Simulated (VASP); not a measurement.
# Na (Im-3m) in VASP: single point with PBE

Aim: the single point of Na with PBE.

Program: VASP 6.6.1. These are calculated values, not measurements. Logs are shortened: lines on timing, memory, paths and dates and some standing lists are left out, and cuts for length are marked.

## (1) The cell of the first run

Symmetry: Im-3m, No. 229, cubic system. The conventional cell has a = 4.198 Å, b = 4.198 Å, c = 4.198 Å, α = 90.00°, β = 90.00°, γ = 90.00°. Na (site symmetry m-3m) has 14 Na at 3.64 to 4.20 Å within 4.8 Å.

## (2) Single point, PBE

Input file INCAR:

```
SYSTEM = Na
PREC = Accurate
ENCUT = 500
EDIFF = 1E-6
ISMEAR = 0
SIGMA = 0.1
LREAL = .False.
LASPH = .True.
NELM = 120
ALGO = Normal
ISIF = 2
LWAVE = .False.
LCHARG = .False.
GGA = PE
NBANDS = 10
GGA_COMPAT = .False.
```

Input file KPOINTS:

```
regular mesh
0
Gamma
  14 14 14
  0 0 0
```

Input file POSCAR:

```
Na
1.0
   -2.0988399131      2.0988399131      2.0988399131
    2.0988399131     -2.0988399131      2.0988399131
    2.0988399131      2.0988399131     -2.0988399131
Na
1
Direct
    0.0000000000      0.0000000000      0.0000000000
```

Potentials or basis: VASP PAW PBE potentials, release 64 (Na_pv).

The run is started by

```bash
$ cat potpaw_PBE.64/Na_pv/POTCAR > POTCAR
$ mpirun -np 1 vasp_std > vasp.out
```

OUTCAR:

```text
SYSTEM = Na
   PREC = Accurate
   ENCUT = 500
   EDIFF = 1E-6
   ISMEAR = 0
   LREAL = .False.
   LASPH = .True.
   NELM = 120
   ISIF = 2
   GGA = PE

 ion  position               nearest neighbor table
   1  0.000  0.000  0.000-

  LATTYP: Found a body centered cubic cell.
 ALAT       =     4.1976798262

  Lattice vectors:

 A1 = (  -2.0988399131,   2.0988399131,   2.0988399131)
 A2 = (   2.0988399131,  -2.0988399131,   2.0988399131)
 A3 = (   2.0988399131,   2.0988399131,  -2.0988399131)

Analysis of symmetry for initial positions (statically):
=====================================================================
 Subroutine PRICEL returns:
 Original cell was already a primitive cell.

 Routine SETGRP: Setting up the symmetry group for a
 body centered cubic supercell.

 Subroutine GETGRP returns: Found 48 space group operations
 (whereof 48 operations were pure point group operations)
 out of a pool of 48 trial point group operations.

The static configuration has the point symmetry O_h .

Analysis of symmetry for dynamics (positions and initial velocities):
=====================================================================
 Subroutine PRICEL returns:
 Original cell was already a primitive cell.

 Routine SETGRP: Setting up the symmetry group for a
 body centered cubic supercell.

 Subroutine GETGRP returns: Found 48 space group operations
 (whereof 48 operations were pure point group operations)
 out of a pool of 48 trial point group operations.

The dynamic configuration has the point symmetry O_h .

 Subroutine INISYM returns: Found 48 space group operations
 (whereof 48 operations are pure point group operations),
 and found     1 'primitive' translations

----------------------------------------------------------------------------------------

                                     Primitive cell

  volume of cell :      36.9826

  direct lattice vectors                    reciprocal lattice vectors
    -2.098839913  2.098839913  2.098839913     0.000000000  0.238226840  0.238226840
     2.098839913 -2.098839913  2.098839913     0.238226840  0.000000000  0.238226840
     2.098839913  2.098839913 -2.098839913     0.238226840  0.238226840  0.000000000

  length of vectors
     3.635297366  3.635297366  3.635297366     0.336903628  0.336903628  0.336903628

  position of ions in fractional coordinates (direct lattice)
     0.000000000  0.000000000  0.000000000

  ion indices of the primitive-cell ions
   primitive index   ion index
                 1           1

----------------------------------------------------------------------------------------

 KPOINTS: regular mesh

Automatic generation of k-mesh.
 Grid dimensions read from file:
 generate k-points for:   14   14   14

 Generating k-lattice:

  Cartesian coordinates                     Fractional coordinates (reciprocal lattice)
     0.000000000  0.017016203  0.017016203     0.071428571  0.000000000  0.000000000
     0.017016203  0.000000000  0.017016203     0.000000000  0.071428571  0.000000000
     0.017016203  0.017016203  0.000000000     0.000000000  0.000000000  0.071428571

  Length of vectors
     0.024064545  0.024064545  0.024064545

  Shift w.r.t. Gamma in fractional coordinates (k-lattice)
     0.000000000  0.000000000  0.000000000

 Subroutine IBZKPT returns following result:
 ===========================================

 Found    104 irreducible k-points:

 Following reciprocal coordinates:
            Coordinates               Weight
  0.000000  0.000000  0.000000      1.000000
  0.071429  0.000000  0.000000     12.000000
  0.142857  0.000000  0.000000     12.000000
  0.214286  0.000000  0.000000     12.000000
  0.285714  0.000000  0.000000     12.000000
  0.357143  0.000000  0.000000     12.000000
[... 16 lines left out ...]
  0.285714  0.285714  0.000000     24.000000
  0.357143  0.285714  0.000000     24.000000
 [... further k-points ...]
   k-points           NKPTS =    104   k-points in BZ     NKDIM =    104   number of bands    NBANDS=     10
   number of dos      NEDOS =    301   number of ions     NIONS =      1
   total plane-waves  NPLWV =  21952
   dimension x,y,z NGX =    28 NGY =   28 NGZ =   28
   dimension x,y,z NGXF=    56 NGYF=   56 NGZF=   56
   ions per type =               1
   NGX,Y,Z   is equivalent  to a cutoff of  12.80, 12.80, 12.80 a.u.
   NGXF,Y,Z  is equivalent  to a cutoff of  25.61, 25.61, 25.61 a.u.
 SYSTEM =  Na
   PREC   = accura    normal or accurate (medium, high low for compatibility)
   ISTART =      0    job   : 0-new  1-cont  2-samecut
   ICHARG =      2    charge: 1-file 2-atom 10-const
   ISPIN  =      1    spin polarized calculation?
   LNONCOLLINEAR =      F non collinear calculations
   LSORBIT =      F    spin-orbit coupling
   LASPH  =      T    aspherical Exc in radial PAW
   ENCUT  =  500.0 eV  36.75 Ry    6.06 a.u.   6.63  6.63  6.63*2*pi/ulx,y,z
   NELM   =    120;   NELMIN=  2; NELMDL= -5     # of ELM steps
   EDIFF  = 0.1E-05   stopping-criterion for ELM
   LREAL  =      F    real-space projection
   EDIFFG = 0.1E-04   stopping-criterion for IOM
   NSW    =      0    number of steps for IOM
   IBRION =     -1    ionic relax: 0-MD 1-quasi-New 2-CG
   NFREE  =      0    steps in history (QN), initial steepest desc. (CG)
   ISIF   =      2    stress and relaxation
   ISYM   =      2    0-nonsym 1-usesym 2-fastsym
   POTIM  = 0.5000    time-step for ionic-motion
   TEBEG  =    0.0;   TEEND  =   0.0 temperature during run
   PSTRESS=    0.0 pullay stress
   NELECT =       7.0000    total number of electrons
   NUPDOWN=      -1.0000    fix difference up-down
   EMIN   =  10.00;   EMAX   =-10.00  energy-range for DOS
   EFERMI =   0.00;   METHOD = LEGACY
   ISMEAR =     0;   SIGMA  =   0.10  broadening in eV -4-tet -1-fermi 0-gaus
   EFERMI_NEDOS =   21; number of points for ismear=-14 and -15
   IALGO  =     38    algorithm
   IMIX   =      4    mixing-type and parameters
     AMIX     =   0.40;   BMIX     =  1.00
     AMIX_MAG =   1.60;   BMIX_MAG =  1.00
  volume/ion in A,a.u.               =      36.98       249.57
  Fermi-wavevector in a.u.,A,eV,Ry     =   0.939957  1.776262 12.021020  0.883520
  Thomas-Fermi vector in A             =   2.067321
   LORBIT       =      0    0 simple, 1 ext, 2 COOP (PROOUT), +10 PAW based schemes
   GGA     = PE    functional components
   LHFCALC =     F    Hartree Fock is set to
   AEXX    =    0.0000 exact exchange contribution
   IVDW    =     0    specifies the selected vdW correction
   LEPSILON=     F    determine dielectric tensor
   LRPA    =     F    only Hartree local field effects (RPA)
 non-spin polarized calculation
 Gauss-broadening in eV      SIGMA  =   0.10
  energy-cutoff  :      500.00
  volume of cell :       36.98
 maximum number of plane-waves:       962
   NGX = 13   NGY = 13   NGZ = 13

 number of electron       7.0000005 magnetization

 Free energy of the ion-electron system (eV)
  ---------------------------------------------------
  ext. energy  EPLUGINS =         0.00000000
  ---------------------------------------------------
  free energy    TOTEN  =        -1.31210737 eV

  energy without entropy =       -1.30907866  energy(sigma->0) =       -1.31059302

 E-fermi :   0.3117     XC(G=0):  -6.5086

 val. band max:        0.2845652832   @ k =  -0.3571   0.4286   0.1429
 cond. band min:       0.3655377040   @ k =   0.3571   0.0714   0.0714
 fundamental gap:      0.0809724208
 Fermi energy:         0.3116667624

 k-point     1 :       0.0000    0.0000    0.0000
  band No.  band energies     occupation
      1     -24.5639      2.00000
      2     -24.5639      2.00000
      3     -24.5639      2.00000
      4      -2.9475      2.00000
      5      12.0834      0.00000
      6      12.0834      0.00000
      7      12.0834      0.00000
      8      13.0856      0.00000
      9      13.0856      0.00000
     10      13.6431      0.00000

 k-point     2 :       0.0714    0.0000    0.0000
  band No.  band energies     occupation
      1     -24.5657      2.00000
      2     -24.5645      2.00000
      3     -24.5639      2.00000
      4      -2.8574      2.00000
      5      10.8909      0.00000
      6      11.5041      0.00000
      7      11.7322      0.00000
      8      12.3570      0.00000
      9      12.5643      0.00000
     10      13.9620      0.00000

 k-point     3 :       0.1429    0.0000    0.0000
  band No.  band energies     occupation
      1     -24.5707      2.00000
      2     -24.5662      2.00000
      3     -24.5639      2.00000
      4      -2.5880      2.00000
      5       9.0175      0.00000
      6      10.6532      0.00000
      7      11.1206      0.00000
      8      11.5264      0.00000
      9      12.2667      0.00000
     10      14.0599      0.00000

 k-point     4 :       0.2143    0.0000    0.0000
  band No.  band energies     occupation
      1     -24.5779      2.00000
      2     -24.5686      2.00000
      3     -24.5638      2.00000
      4      -2.1422      2.00000
      5       7.2148      0.00000
      6       9.9087      0.00000
      7      10.5549      0.00000
      8      10.8364      0.00000
      9      11.8406      0.00000
     10      14.3990      0.00000

 k-point     5 :       0.2857    0.0000    0.0000
  band No.  band energies     occupation
      1     -24.5859      2.00000
      2     -24.5713      2.00000
      3     -24.5638      2.00000
      4      -1.5244      2.00000
      5       5.5367      0.00000
      6       9.3183      0.00000
      7      10.1002      0.00000
      8      10.2992      0.00000
      9      11.3935      0.00000
     10      14.9528      0.00000

 k-point     6 :       0.3571    0.0000    0.0000
  band No.  band energies     occupation
      1     -24.5930      2.00000
      2     -24.5737      2.00000
      3     -24.5638      2.00000
      4      -0.7410      2.00000
      5       3.9961      0.00000
      6       8.8933      0.00000
      7       9.7719      0.00000
      8       9.9161      0.00000
      9      11.0246      0.00000
     10      15.5274      0.00000
[... 183 lines left out ...]
 k-point    21 :       0.2857    0.2143    0.0000
  band No.  band energies     occupation
      1     -24.5936      2.00000
      2     -24.5786      2.00000
      3     -24.5674      2.00000
      4       0.2834      1.31032
      5       3.7585      0.00000
      6       5.1349      0.00000
      7       8.6751      0.00000
      8      11.8382      0.00000
      9      13.2400      0.00000
     10      15.2707      0.00000

 k-point    22 :       0.3571    0.2143   -0.0000
  band No.  band energies     occupation
      1     -24.5945      2.00000
      2     -24.5810      2.00000
      3     -24.5675      2.00000
      4       1.2649      0.00000
      5       2.5205      0.00000
      6       4.9275      0.00000
      7       8.5147      0.00000
      8      11.7485      0.00000
      9      13.9636      0.00000
     10      14.7965      0.00000

 k-point    23 :       0.2857    0.2857    0.0000
  band No.  band energies     occupation
      1     -24.5926      2.00000
      2     -24.5830      2.00000
      3     -24.5681      2.00000
      4       1.1948      0.00000
      5       3.2563      0.00000
      6       4.0320      0.00000
      7       8.4315      0.00000
      8      12.4295      0.00000
      9      13.2173      0.00000
     10      15.1546      0.00000

 k-point    24 :       0.3571    0.2857    0.0000
  band No.  band energies     occupation
      1     -24.5912      2.00000
      2     -24.5857      2.00000
      3     -24.5682      2.00000
      4       2.0515      0.00000
      5       2.4634      0.00000
      6       3.7360      0.00000
      7       8.3500      0.00000
      8      12.5989      0.00000
      9      13.4968      0.00000
     10      14.5851      0.00000

 [... further k-points ...]

------------------------ aborting loop because EDIFF is reached ----------------------------------------

  FORCE on cell =-STRESS in cart. coord.  units (eV):
  Direction    XX          YY          ZZ          XY          YZ          ZX
  --------------------------------------------------------------------------------------
  -------------------------------------------------------------------------------------
  Total       -0.0107351     -0.0107351     -0.0107351     -0.0000000      0.0000000     -0.0000000
  in kB       -0.4650710     -0.4650710     -0.4650710     -0.0000000      0.0000000     -0.0000000
  external PRESSURE =      -0.4650710 kB  Pullay stress =       0.0000000 kB

 VOLUME and BASIS-vectors are now :
 -----------------------------------------------------------------------------
  energy-cutoff  :      500.00
  volume of cell :       36.98
      direct lattice vectors                 reciprocal lattice vectors
    -2.098839913  2.098839913  2.098839913     0.000000000  0.238226840  0.238226840
     2.098839913 -2.098839913  2.098839913     0.238226840  0.000000000  0.238226840
     2.098839913  2.098839913 -2.098839913     0.238226840  0.238226840  0.000000000

 POSITION                                       TOTAL-FORCE (eV/Angst)
 -----------------------------------------------------------------------------------
      0.00000      0.00000      0.00000         0.000000     -0.000000      0.000000
 -----------------------------------------------------------------------------------
    total drift:                               -0.000000     -0.000000     -0.000000

  FREE ENERGIE OF THE ION-ELECTRON SYSTEM (eV)
  ---------------------------------------------------
  free  energy   TOTEN  =        -1.3121073716 eV

  energy  without entropy=       -1.3090786615  energy(sigma->0) =       -1.31059302
```

Wall time 30 s (1 thread of Intel Xeon 8481C, shared host); peak memory 0.16 GiB.

Results:

```
Free energy            : -1.3121 eV
Pressure               : 0.0 GPa
Band gap on the k mesh : zero (an odd number of electrons rules out a gap without spin polarisation)
```

Levels at points of the mesh, in eV from the Fermi level:
| k point | band 1 | band 2 | band 3 | band 4 | band 5 | band 6 | band 7 | band 8 |
| --- | --- | --- | --- | --- | --- | --- | --- | --- |
| (0.00, 0.00, 0.00) | -24.88 | -24.88 | -24.88 | -3.26 | 11.77 | 11.77 | 11.77 | 12.77 |
| (0.50, 0.00, 0.00) | -24.91 | -24.89 | -24.88 | 0.78 | 1.24 | 8.24 | 9.20 | 9.30 |
| (0.50, 0.50, 0.50) | -24.90 | -24.90 | -24.90 | 4.55 | 4.55 | 4.93 | 4.93 | 4.93 |

The gap in the log of VASP goes by the Fermi energy; the results here count the filled bands.